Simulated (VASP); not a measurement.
# K2MnMoO6 (Fm-3m) in VASP: single point with PBE

Aim: the single point of K2MnMoO6 with PBE.

All numbers are computed with VASP 6.6.1; they aren't measurements. Logs are shortened: lines on timing, memory, paths and dates and some standing lists are left out, and cuts for length are marked.

## (1) The cell of the first run

It takes space group Fm-3m (No. 225, cubic). Conventional cell: a = 8.069 Å, b = 8.069 Å, c = 8.069 Å, α = 90.00°, β = 90.00°, γ = 90.00°. O (site symmetry 4mm) has 1 Mo at 1.90 Å and 1 Mn at 2.13 Å within 2.5 Å. Within 3.8 Å of K (site symmetry -43m) lie 12 O at 2.86 Å and 4 Mo at 3.49 Å and 4 Mn at 3.49 Å. Mo (site symmetry m-3m) has 6 O at 1.90 Å within 2.5 Å. Within 2.8 Å of Mn (site symmetry m-3m) lie 6 O at 2.13 Å.

## (2) Single point, PBE

File INCAR:

```
PREC = Accurate
ENCUT = 600
EDIFF = 1E-6
ISMEAR = -5
SIGMA = 0.1
LREAL = F
LASPH = T
NELM = 120
ALGO = Normal
ISIF = 2
LWAVE = F
LCHARG = F
GGA = PE
NBANDS = 52
GGA_COMPAT = F
```

File KPOINTS:

```
Automatic mesh
0
Gamma
  6 6 6
```

File POSCAR:

```
K2MnMoO6
1.0
    0.0000000000      4.0346500000      4.0346500000
    4.0346500000      0.0000000000      4.0346500000
    4.0346500000      4.0346500000      0.0000000000
O K Mo Mn
6 2 1 1
Direct
    0.7360000000      0.2640000000      0.2640000000
    0.2640000000      0.7360000000      0.2640000000
    0.2640000000      0.7360000000      0.7360000000
    0.7360000000      0.2640000000      0.7360000000
    0.2640000000      0.2640000000      0.7360000000
    0.7360000000      0.7360000000      0.2640000000
    0.2500000000      0.2500000000      0.2500000000
    0.7500000000      0.7500000000      0.7500000000
    0.5000000000      0.5000000000      0.5000000000
    0.0000000000      0.0000000000      0.0000000000
```

Potentials or basis: VASP PAW PBE potentials, release 64 (O, K_sv, Mo_sv, Mn_pv).

Command:

```
> cat potpaw_PBE.64/O/POTCAR potpaw_PBE.64/K_sv/POTCAR potpaw_PBE.64/Mo_sv/POTCAR potpaw_PBE.64/Mn_pv/POTCAR > POTCAR
> mpirun -np 1 vasp_std > vasp.out
```

OUTCAR:

```text
PREC = Accurate
   ENCUT = 600
   EDIFF = 1E-6
   ISMEAR = -5
   LREAL = F
   LASPH = T
   NELM = 120
   ISIF = 2
   GGA = PE

 ion  position               nearest neighbor table
   1  0.736  0.264  0.264-   9 1.90  10 2.13   7 2.86   7 2.86   8 2.86   8 2.86
   2  0.264  0.736  0.264-   9 1.90  10 2.13   7 2.86   7 2.86   8 2.86   8 2.86
   3  0.264  0.736  0.736-   9 1.90  10 2.13   8 2.86   7 2.86   7 2.86   8 2.86
   4  0.736  0.264  0.736-   9 1.90  10 2.13   8 2.86   7 2.86   7 2.86   8 2.86
   5  0.264  0.264  0.736-   9 1.90  10 2.13   7 2.86   7 2.86   8 2.86   8 2.86
   6  0.736  0.736  0.264-   9 1.90  10 2.13   8 2.86   7 2.86   7 2.86   8 2.86
   7  0.250  0.250  0.250-   5 2.86   5 2.86   6 2.86   6 2.86   4 2.86   2 2.86   2 2.86   3 2.86
                             1 2.86   1 2.86   4 2.86   3 2.86   9 3.49   9 3.49   9 3.49   9 3.49
   8  0.750  0.750  0.750-   5 2.86   5 2.86   6 2.86   6 2.86   4 2.86   3 2.86   1 2.86   2 2.86
                             2 2.86   3 2.86   4 2.86   1 2.86   9 3.49   9 3.49   9 3.49   9 3.49
   9  0.500  0.500  0.500-   1 1.90   2 1.90   3 1.90   4 1.90   5 1.90   6 1.90   7 3.49   8 3.49
                             7 3.49   7 3.49   7 3.49   8 3.49   8 3.49   8 3.49
  10  0.000  0.000  0.000-   1 2.13   2 2.13   3 2.13   4 2.13   5 2.13   6 2.13

  LATTYP: Found a face centered cubic cell.
 ALAT       =     8.0693000000

  Lattice vectors:

 A1 = (   0.0000000000,   4.0346500000,   4.0346500000)
 A2 = (   4.0346500000,   0.0000000000,   4.0346500000)
 A3 = (   4.0346500000,   4.0346500000,   0.0000000000)

Analysis of symmetry for initial positions (statically):
=====================================================================
 Subroutine PRICEL returns:
 Original cell was already a primitive cell.

 Routine SETGRP: Setting up the symmetry group for a
 face centered cubic supercell.

 Subroutine GETGRP returns: Found 48 space group operations
 (whereof 48 operations were pure point group operations)
 out of a pool of 48 trial point group operations.

The static configuration has the point symmetry O_h .

Analysis of symmetry for dynamics (positions and initial velocities):
=====================================================================
 Subroutine PRICEL returns:
 Original cell was already a primitive cell.

 Routine SETGRP: Setting up the symmetry group for a
 face centered cubic supercell.

 Subroutine GETGRP returns: Found 48 space group operations
 (whereof 48 operations were pure point group operations)
 out of a pool of 48 trial point group operations.

The dynamic configuration has the point symmetry O_h .

 Subroutine INISYM returns: Found 48 space group operations
 (whereof 48 operations are pure point group operations),
 and found     1 'primitive' translations

----------------------------------------------------------------------------------------

                                     Primitive cell

  volume of cell :     131.3553

  direct lattice vectors                    reciprocal lattice vectors
     0.000000000  4.034650000  4.034650000    -0.123926487  0.123926487  0.123926487
     4.034650000  0.000000000  4.034650000     0.123926487 -0.123926487  0.123926487
     4.034650000  4.034650000  0.000000000     0.123926487  0.123926487 -0.123926487

  length of vectors
     5.705856749  5.705856749  5.705856749     0.214646972  0.214646972  0.214646972

  position of ions in fractional coordinates (direct lattice)
     0.736000000  0.264000000  0.264000000
     0.264000000  0.736000000  0.264000000
     0.264000000  0.736000000  0.736000000
     0.736000000  0.264000000  0.736000000
     0.264000000  0.264000000  0.736000000
     0.736000000  0.736000000  0.264000000
     0.250000000  0.250000000  0.250000000
     0.750000000  0.750000000  0.750000000
     0.500000000  0.500000000  0.500000000
     0.000000000  0.000000000  0.000000000

  ion indices of the primitive-cell ions
   primitive index   ion index
                 1           1
                 2           2
                 3           3
                 4           4
                 5           5
                 6           6
                 7           7
                 8           8
                 9           9
                10          10

----------------------------------------------------------------------------------------

 KPOINTS: Automatic mesh

Automatic generation of k-mesh.
 Grid dimensions read from file:
 generate k-points for:    6    6    6

 Generating k-lattice:

  Cartesian coordinates                     Fractional coordinates (reciprocal lattice)
    -0.020654414  0.020654414  0.020654414     0.166666667  0.000000000  0.000000000
     0.020654414 -0.020654414  0.020654414     0.000000000  0.166666667  0.000000000
     0.020654414  0.020654414 -0.020654414     0.000000000  0.000000000  0.166666667

  Length of vectors
     0.035774495  0.035774495  0.035774495

  Shift w.r.t. Gamma in fractional coordinates (k-lattice)
     0.000000000  0.000000000  0.000000000

 TETIRR: Found     35 inequivalent tetrahedra from     1296

 Subroutine IBZKPT returns following result:
 ===========================================

 Found     16 irreducible k-points:

 Following reciprocal coordinates:
            Coordinates               Weight
  0.000000  0.000000  0.000000      1.000000
  0.166667  0.000000  0.000000      8.000000
  0.333333  0.000000  0.000000      8.000000
  0.500000  0.000000  0.000000      4.000000
  0.166667  0.166667  0.000000      6.000000
  0.333333  0.166667  0.000000     24.000000
[... 8 lines left out ...]
 -0.333333  0.333333  0.166667     24.000000
 -0.333333  0.500000  0.166667     12.000000
   k-points           NKPTS =     16   k-points in BZ     NKDIM =     16   number of bands    NBANDS=     52
   number of dos      NEDOS =    301   number of ions     NIONS =     10
   total plane-waves  NPLWV = 110592
   dimension x,y,z NGX =    48 NGY =   48 NGZ =   48
   dimension x,y,z NGXF=    96 NGYF=   96 NGZF=   96
   ions per type =               6   2   1   1
   NGX,Y,Z   is equivalent  to a cutoff of  13.99, 13.99, 13.99 a.u.
   NGXF,Y,Z  is equivalent  to a cutoff of  27.97, 27.97, 27.97 a.u.
 SYSTEM =  unknown system
   PREC   = accura    normal or accurate (medium, high low for compatibility)
   ISTART =      0    job   : 0-new  1-cont  2-samecut
   ICHARG =      2    charge: 1-file 2-atom 10-const
   ISPIN  =      1    spin polarized calculation?
   LNONCOLLINEAR =      F non collinear calculations
   LSORBIT =      F    spin-orbit coupling
   LASPH  =      T    aspherical Exc in radial PAW
   ENCUT  =  600.0 eV  44.10 Ry    6.64 a.u.  11.40 11.40 11.40*2*pi/ulx,y,z
   NELM   =    120;   NELMIN=  2; NELMDL= -5     # of ELM steps
   EDIFF  = 0.1E-05   stopping-criterion for ELM
   LREAL  =      F    real-space projection
   EDIFFG = 0.1E-04   stopping-criterion for IOM
   NSW    =      0    number of steps for IOM
   IBRION =     -1    ionic relax: 0-MD 1-quasi-New 2-CG
   NFREE  =      0    steps in history (QN), initial steepest desc. (CG)
   ISIF   =      2    stress and relaxation
   ISYM   =      2    0-nonsym 1-usesym 2-fastsym
   POTIM  = 0.5000    time-step for ionic-motion
   TEBEG  =    0.0;   TEEND  =   0.0 temperature during run
   PSTRESS=    0.0 pullay stress
   NELECT =      81.0000    total number of electrons
   NUPDOWN=      -1.0000    fix difference up-down
   EMIN   =  10.00;   EMAX   =-10.00  energy-range for DOS
   EFERMI =   0.00;   METHOD = LEGACY
   ISMEAR =    -5;   SIGMA  =   0.10  broadening in eV -4-tet -1-fermi 0-gaus
   EFERMI_NEDOS =   21; number of points for ismear=-14 and -15
   IALGO  =     38    algorithm
   IMIX   =      4    mixing-type and parameters
     AMIX     =   0.40;   BMIX     =  1.00
     AMIX_MAG =   1.60;   BMIX_MAG =  1.00
  volume/ion in A,a.u.               =      13.14        88.64
  Fermi-wavevector in a.u.,A,eV,Ry     =   1.393437  2.633214 26.417975  1.941666
  Thomas-Fermi vector in A             =   2.517083
   LORBIT       =      0    0 simple, 1 ext, 2 COOP (PROOUT), +10 PAW based schemes
   GGA     = PE    functional components
   LHFCALC =     F    Hartree Fock is set to
   AEXX    =    0.0000 exact exchange contribution
   IVDW    =     0    specifies the selected vdW correction
   LEPSILON=     F    determine dielectric tensor
   LRPA    =     F    only Hartree local field effects (RPA)
 non-spin polarized calculation
 Fermi weights with tetrahedron method with Bloechl corrections
  energy-cutoff  :      600.00
  volume of cell :      131.36
 maximum number of plane-waves:      4411
 NGX is ok and might be reduce to    48

 number of electron      81.0000000 magnetization

 Free energy of the ion-electron system (eV)
  ---------------------------------------------------
  ext. energy  EPLUGINS =         0.00000000
  ---------------------------------------------------
  free energy    TOTEN  =       -67.51734774 eV

  energy without entropy =      -67.51734774  energy(sigma->0) =      -67.51734774

 E-fermi :   2.3610     XC(G=0): -10.4757

 val. band max:        2.3571116303   @ k =  -0.3333   0.3333   0.1667
 cond. band min:       2.3487913375   @ k =  -0.3333   0.1667   0.0000
 fundamental gap:     -0.0083202928
 Fermi energy:         2.3610178133

 k-point     1 :       0.0000    0.0000    0.0000
  band No.  band energies     occupation
      1     -59.7791      2.00000
      2     -46.3733      2.00000
      3     -46.3733      2.00000
      4     -46.3733      2.00000
      5     -33.9294      2.00000
      6     -33.9294      2.00000
[... 44 lines left out ...]
     51      10.4503      0.00000
     52      10.4503      0.00000
[... 823 lines left out ...]
     51      11.8463      0.00000
     52      12.0656      0.00000

------------------------ aborting loop because EDIFF is reached ----------------------------------------

  FORCE on cell =-STRESS in cart. coord.  units (eV):
  Direction    XX          YY          ZZ          XY          YZ          ZX
  --------------------------------------------------------------------------------------
  -------------------------------------------------------------------------------------
  Total       -6.9867823     -6.9867823     -6.9867823      0.0000000     -0.0000000      0.0000000
  in kB      -85.2197384    -85.2197384    -85.2197384      0.0000000     -0.0000000      0.0000000
  external PRESSURE =     -85.2197384 kB  Pullay stress =       0.0000000 kB

 VOLUME and BASIS-vectors are now :
 -----------------------------------------------------------------------------
  energy-cutoff  :      600.00
  volume of cell :      131.36
      direct lattice vectors                 reciprocal lattice vectors
     0.000000000  4.034650000  4.034650000    -0.123926487  0.123926487  0.123926487
     4.034650000  0.000000000  4.034650000     0.123926487 -0.123926487  0.123926487
     4.034650000  4.034650000  0.000000000     0.123926487  0.123926487 -0.123926487

 POSITION                                       TOTAL-FORCE (eV/Angst)
 -----------------------------------------------------------------------------------
      2.13030      4.03465      4.03465        -2.509450     -0.000000      0.000000
      4.03465      2.13030      4.03465         0.000000     -2.509450      0.000000
      5.93900      4.03465      4.03465         2.509450     -0.000000      0.000000
      4.03465      5.93900      4.03465         0.000000      2.509450      0.000000
      4.03465      4.03465      2.13030         0.000000     -0.000000     -2.509450
      4.03465      4.03465      5.93900         0.000000     -0.000000      2.509450
      2.01733      2.01733      2.01733         0.000000      0.000000      0.000000
      6.05198      6.05198      6.05198        -0.000000     -0.000000     -0.000000
      4.03465      4.03465      4.03465         0.000000     -0.000000     -0.000000
      0.00000      0.00000      0.00000         0.000000     -0.000000      0.000000
 -----------------------------------------------------------------------------------
    total drift:                                0.000000      0.000000     -0.000000

  FREE ENERGIE OF THE ION-ELECTRON SYSTEM (eV)
  ---------------------------------------------------
  free  energy   TOTEN  =       -67.5173477396 eV

  energy  without entropy=      -67.5173477396  energy(sigma->0) =      -67.51734774
```

Run time: 5.5 min. Hardware: 1 thread of Intel Xeon 8481C, shared host; peak memory 0.4 GiB.

Results:

```yaml
Free_energy: -67.5173 eV
Pressure: -8.5 GPa
Largest_force: 2.509 eV/Å
Band_gap_on_the_k_mesh: zero (an odd number of electrons rules out a gap without spin polarisation)
```

Forces on the atoms (eV/Å):
```
O   -2.509  0.000  0.000
O    0.000 -2.509  0.000
O    2.509  0.000  0.000
O    0.000  2.509  0.000
O    0.000  0.000 -2.509
O    0.000  0.000  2.509
K    0.000  0.000  0.000
K    0.000  0.000  0.000
Mo   0.000  0.000  0.000
Mn   0.000  0.000  0.000
```

Levels at points of the mesh, in eV from the Fermi level:
| k point | band 36 | band 37 | band 38 | band 39 | band 40 | band 41 | band 42 | band 43 | band 44 | band 45 |
| --- | --- | --- | --- | --- | --- | --- | --- | --- | --- | --- |
| (0.00, 0.00, 0.00) | -1.11 | -0.77 | -0.77 | -0.77 | -0.41 | -0.41 | -0.41 | 0.45 | 0.45 | 2.62 |
| (0.50, 0.00, 0.00) | -1.13 | -0.96 | -0.96 | -0.73 | -0.12 | -0.01 | -0.01 | 1.63 | 1.63 | 2.40 |
| (0.50, 0.50, 0.00) | -1.78 | -1.29 | -1.29 | -0.75 | -0.44 | 0.34 | 0.34 | 0.45 | 0.97 | 2.49 |

Caveat: the cell stands under tension; an odd number of electrons without spin polarisation forces a metal; a magnetic or distorted state may lie lower; the run has no spin polarisation; semilocal functionals often make such compounds metallic where correlation or magnetic order opens a gap, which also shifts bond lengths; tetrahedron occupations give inexact forces and stress in metals.
